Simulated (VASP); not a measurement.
Write the native input for VASP 6.6.1 that does the following.

```yaml
Task: relaxation of cell and atoms
Functional: PBE
Potentials_or_basis: VASP PAW PBE potentials, release 64 (Na_pv, W_sv, F)
Cutoff: 600 eV
k_mesh: 6 × 6 × 4
Occupations: gaussian, width 0.1 eV
Spin: collinear spin
Starting_moments: "[0.01, 4.1, 0.56, 0.56, 0.56] μB"
Dipole_correction: no
Further_INCAR_settings: ALGO = Normal; EDIFF = 1e-06; IBRION = 2; EDIFFG = -0.04; NSW = 90; ISIF = 3
```

The structure of NaWF3 lies in POSCAR:

```
NaWF3
1.0
    4.0998500400      0.0000000000      0.0000000000
   -2.0499250200      3.5505742900      0.0000000000
    0.0000000000      0.0000000000      5.3786779300
Na W F
1 1 3
Direct
    0.0000000000      0.0000000000      0.5000000000
    0.0000000000      0.0000000000      0.0000000000
    0.5000000000      0.0000000000      0.5000000000
    0.0000000000      0.5000000000      0.5000000000
    0.5000000000      0.5000000000      0.5000000000
```

The cell was generated, and may not be a known phase.

These files were run (other wordings do the same):

INCAR

```
  PREC = Accurate
  ENCUT = 600
  EDIFF = 1E-6
  ISMEAR = 0
  SIGMA = 0.1
  LREAL = F
  LASPH = T
  NELM = 150
  ALGO = Normal
  ISIF = 3
  LWAVE = F
  LCHARG = F
  ISPIN = 2
  MAGMOM = 0.01 4.1 0.56 0.56 0.56
  LORBIT = 11
  LMAXMIX = 4
  GGA = PE
  IBRION = 2
  NSW = 90
  EDIFFG = -0.04
```

KPOINTS

```
Automatic mesh
0
Gamma
  6 6 4
```

Potentials or basis: VASP PAW PBE potentials, release 64 (Na_pv, W_sv, F).

Launch:

```bash
$ cat potpaw_PBE.64/Na_pv/POTCAR potpaw_PBE.64/W_sv/POTCAR potpaw_PBE.64/F/POTCAR > POTCAR
$ mpirun -np 1 vasp_std > vasp.out
```

It gave:

```yaml
Relaxed_volume: 22.11 Å³/atom
Relaxed_cell: a = 4.633 Å, b = 4.633 Å, c = 5.945 Å, α = 90.00°, β = 90.00°, γ = 120.00°
Space_group_after_relaxing_to_0.1_Å: P6/mmm (No. 191)
Energy_gained_by_relaxing: 307.4 meV/atom
Ionic_steps: 10
Pressure_after_relaxing: 0.0 GPa
Net_moment: 6.76 μB per cell
Site_moments: Na +0.01; W +3.70; F +0.47 μB
Valence_electrons_inside_the_program's_atomic_spheres: Na 6.05; W 11.67; F 5.95
```

Caveat: the volume moved by over 15 % at a fixed basis, so the end points are rough.

It took 12 min on 1 thread of AMD EPYC 9R45 96-Core Processor (Zen 5) (shared host), peak memory 0.32 GiB.
